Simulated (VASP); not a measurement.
# MgSe (P6_3mc) in VASP: further runs, part 2 of 4

VASP 6.6.1.

## (4) Electric field gradients, PBE (volume scaled by 0.96)

INCAR

```
ALGO     = Normal         # electronic algorithm
EDIFF    = 1E-8           # SCF threshold, eV
ENCUT    = 520            # plane-wave cutoff, eV
GGA      = PE             # functional
GGA_COMPAT= F            
ISIF     = 2              # what is computed and relaxed
ISMEAR   = -1             # smearing method
LASPH    = T              # aspherical terms in the spheres
LCHARG   = F              # write CHGCAR
LEFG     = T            
LREAL    = F              # projectors in reciprocal space
LWAVE    = F              # write WAVECAR
NBANDS   = 16             # bands
NELM     = 120            # most SCF steps
PREC     = Accurate       # precision mode
SIGMA    = 0.01           # smearing width, eV
```

KPOINTS

```
k-points
0
Gamma
  7 7 4
```

POSCAR

```
MgSe
1.0
    4.1644133652      0.0000000000      0.0000000000
   -2.0822066826      3.6064877661      0.0000000000
    0.0000000000      0.0000000000      6.7245887279
Mg Se
2 2
Direct
    0.6666666667      0.3333333333      0.4983122400
    0.3333333333      0.6666666667      0.9983122400
    0.6666666667      0.3333333333      0.8766877600
    0.3333333333      0.6666666667      0.3766877600
```

Potentials or basis: VASP PAW PBE potentials, release 64 (Mg, Se).

The run is started by

```bash
$ cat potpaw_PBE.64/Mg/POTCAR potpaw_PBE.64/Se/POTCAR > POTCAR
$ mpirun -np 1 vasp_std > vasp.out
```

OUTCAR:

```text
EDIFF = 1E-8
   ENCUT = 520
   GGA = PE
   ISIF = 2
   ISMEAR = -1
   LASPH = T
   LREAL = F
   NELM = 120
   PREC = Accurate

 ion  position               nearest neighbor table
   1  0.667  0.333  0.498-   4 2.54   4 2.54   4 2.54   3 2.54
   2  0.333  0.667  0.998-   3 2.54   3 2.54   3 2.54   4 2.54
   3  0.667  0.333  0.877-   2 2.54   2 2.54   2 2.54   1 2.54
   4  0.333  0.667  0.377-   1 2.54   1 2.54   1 2.54   2 2.54

  LATTYP: Found a hexagonal cell.
 ALAT       =     4.1644133652
 C/A-ratio  =     1.6147745524

  Lattice vectors:

 A1 = (   4.1644133652,   0.0000000000,   0.0000000000)
 A2 = (  -2.0822066826,   3.6064877661,   0.0000000000)
 A3 = (   0.0000000000,   0.0000000000,   6.7245887279)

Analysis of symmetry for initial positions (statically):
=====================================================================
 Subroutine PRICEL returns:
 Original cell was already a primitive cell.

 Routine SETGRP: Setting up the symmetry group for a
 hexagonal supercell.

 Subroutine GETGRP returns: Found 12 space group operations
 (whereof  6 operations were pure point group operations)
 out of a pool of 24 trial point group operations.

The static configuration has the point symmetry C_3v.
 The point group associated with its full space group is C_6v.

Analysis of symmetry for dynamics (positions and initial velocities):
=====================================================================
 Subroutine PRICEL returns:
 Original cell was already a primitive cell.

 Routine SETGRP: Setting up the symmetry group for a
 hexagonal supercell.

 Subroutine GETGRP returns: Found 12 space group operations
 (whereof  6 operations were pure point group operations)
 out of a pool of 24 trial point group operations.

The dynamic configuration has the point symmetry C_3v.
 The point group associated with its full space group is C_6v.

 Subroutine INISYM returns: Found 12 space group operations
 (whereof  6 operations are pure point group operations),
 and found     1 'primitive' translations

----------------------------------------------------------------------------------------

                                     Primitive cell

  volume of cell :     100.9960

  direct lattice vectors                    reciprocal lattice vectors
     4.164413365  0.000000000  0.000000000     0.240129860  0.138639040  0.000000000
    -2.082206683  3.606487766  0.000000000     0.000000000  0.277278079  0.000000000
     0.000000000  0.000000000  6.724588728     0.000000000  0.000000000  0.148707979

  length of vectors
     4.164413365  4.164413365  6.724588728     0.277278079  0.277278079  0.148707979

  position of ions in fractional coordinates (direct lattice)
     0.666666667  0.333333333  0.498312240
     0.333333333  0.666666667  0.998312240
     0.666666667  0.333333333  0.876687760
[... 92 lines left out ...]
   EMIN   =  10.00;   EMAX   =-10.00  energy-range for DOS
   EFERMI =   0.00;   METHOD = LEGACY
   ISMEAR =    -1;   SIGMA  =   0.01  broadening in eV -4-tet -1-fermi 0-gaus
   EFERMI_NEDOS =   21; number of points for ismear=-14 and -15
   IALGO  =     38    algorithm
   IMIX   =      4    mixing-type and parameters
     AMIX     =   0.40;   BMIX     =  1.00
     AMIX_MAG =   1.60;   BMIX_MAG =  1.00
  volume/ion in A,a.u.               =      25.25       170.39
  Fermi-wavevector in a.u.,A,eV,Ry     =   0.885823  1.673962 10.676245  0.784682
  Thomas-Fermi vector in A             =   2.006907
   LORBIT       =      0    0 simple, 1 ext, 2 COOP (PROOUT), +10 PAW based schemes
   GGA     = PE    functional components
   LHFCALC =     F    Hartree Fock is set to
   AEXX    =    0.0000 exact exchange contribution
   IVDW    =     0    specifies the selected vdW correction
   LEPSILON=     F    determine dielectric tensor
   LRPA    =     F    only Hartree local field effects (RPA)
 non-spin polarized calculation
  energy-cutoff  :      520.00
  volume of cell :      101.00
 maximum number of plane-waves:      2762
 NGX is ok and might be reduce to    32
   NGX = 15   NGY = 15   NGZ = 25

 number of electron      16.0000001 magnetization

 Free energy of the ion-electron system (eV)
  ---------------------------------------------------
  ext. energy  EPLUGINS =         0.00000000
  ---------------------------------------------------
  free energy    TOTEN  =       -14.99598396 eV

  energy without entropy =      -14.99598396  energy(sigma->0) =      -14.99598396

 E-fermi :   1.1755     XC(G=0):  -8.3272

 val. band max:        0.9754164431   @ k =   0.0000   0.0000   0.0000
 cond. band min:       3.8156947063   @ k =   0.0000   0.0000   0.0000
 fundamental gap:      2.8402782632
 Fermi energy:         1.1755247817

 k-point     1 :       0.0000    0.0000    0.0000
  band No.  band energies     occupation
      1     -10.8309      2.00000
      2     -10.1932      2.00000
      3      -2.4279      2.00000
      4       0.4518      2.00000
      5       0.4518      2.00000
      6       0.9113      2.00000
[... 433 lines left out ...]
      3      -2.0264      2.00000
      4      -2.0264      2.00000
      5      -0.9394      2.00000
      6      -0.9394      2.00000
[... 8 lines left out ...]
     15       9.4828      0.00000
     16       9.4828      0.00000

------------------------ aborting loop because EDIFF is reached ----------------------------------------

  FORCE on cell =-STRESS in cart. coord.  units (eV):
  Direction    XX          YY          ZZ          XY          YZ          ZX
  --------------------------------------------------------------------------------------
  -------------------------------------------------------------------------------------
  Total        2.0778699      2.0778699      2.0398524      0.0000000     -0.0000000      0.0000000
  in kB       32.9628619     32.9628619     32.3597602      0.0000000     -0.0000000      0.0000000
  external PRESSURE =      32.7618280 kB  Pullay stress =       0.0000000 kB

 VOLUME and BASIS-vectors are now :
 -----------------------------------------------------------------------------
  energy-cutoff  :      520.00
  volume of cell :      101.00
      direct lattice vectors                 reciprocal lattice vectors
     4.164413365  0.000000000  0.000000000     0.240129860  0.138639040  0.000000000
    -2.082206683  3.606487766  0.000000000     0.000000000  0.277278079  0.000000000
     0.000000000  0.000000000  6.724588728     0.000000000  0.000000000  0.148707979

 POSITION                                       TOTAL-FORCE (eV/Angst)
 -----------------------------------------------------------------------------------
      2.08221      1.20216      3.35094        -0.000000     -0.000000     -0.014934
     -0.00000      2.40433      6.71324         0.000000     -0.000000     -0.014934
      2.08221      1.20216      5.89536        -0.000000      0.000000      0.014934
     -0.00000      2.40433      2.53307         0.000000     -0.000000      0.014934
 -----------------------------------------------------------------------------------
    total drift:                               -0.000000     -0.000000      0.001097

  FREE ENERGIE OF THE ION-ELECTRON SYSTEM (eV)
  ---------------------------------------------------
  free  energy   TOTEN  =       -14.9959839650 eV

  energy  without entropy=      -14.9959839650  energy(sigma->0) =      -14.99598396

 Electric field gradients (V/A^2)
---------------------------------------------------------------------
 ion       V_xx      V_yy      V_zz      V_xy      V_xz      V_yz
---------------------------------------------------------------------
   1      -0.429    -0.429     0.857     0.000    -0.000     0.000
   2      -0.429    -0.429     0.857     0.000     0.000    -0.000
   3       0.302     0.302    -0.604     0.000     0.000    -0.000
   4       0.302     0.302    -0.604     0.000    -0.000     0.000
---------------------------------------------------------------------

 Electric field gradients after diagonalization (V/A^2)
 (convention: |V_zz| > |V_xx| > |V_yy|)
----------------------------------------------------------------------
 ion       V_xx      V_yy      V_zz     asymmetry (V_yy - V_xx)/ V_zz
----------------------------------------------------------------------
   1      -0.429    -0.429     0.857       0.000
   2      -0.429    -0.429     0.857       0.000
   3       0.302     0.302    -0.604       0.000
   4       0.302     0.302    -0.604       0.000
----------------------------------------------------------------------

           NMR quadrupolar parameters

 Cq : quadrupolar parameter    Cq=e*Q*V_zz/h
 eta: asymmetry parameters     (V_yy - V_xx)/ V_zz
 Q  : nuclear electric quadrupole moment in mb (millibarn)
----------------------------------------------------------------------
 ion       Cq(MHz)       eta       Q (mb)
----------------------------------------------------------------------
   1       0.002       0.000       1.000
   2       0.002       0.000       1.000
   3      -0.001       0.000       1.000
   4      -0.001       0.000       1.000
----------------------------------------------------------------------
```

Run time: 47 s. Hardware: 1 thread of AMD EPYC 7R43 (Zen 3), shared host; peak memory 0.19 GiB.

Results:

```
Free energy            : -14.9960 eV
Pressure               : 3.3 GPa
Largest force          : 0.015 eV/Å
Band gap on the k mesh : 2.84 eV, direct
```

Forces in eV/Å, atoms in the order of the input:
```
Mg   0.000  0.000 -0.015
Mg   0.000  0.000 -0.015
Se   0.000  0.000  0.015
Se   0.000  0.000  0.015
```

Electric field gradients, principal values (V/Å²):
| atom | least | middle | greatest (by size) |
| --- | --- | --- | --- |
| 1 Mg | -0.429 | -0.429 | 0.857 |
| 2 Mg | -0.429 | -0.429 | 0.857 |
| 3 Se | 0.302 | 0.302 | -0.604 |
| 4 Se | 0.302 | 0.302 | -0.604 |

Caveat: without QUAD_EFG the Cq values of the log hold for a quadrupole moment of 1 mb, not for the nuclei.

(Continued in part 3 of 4.)
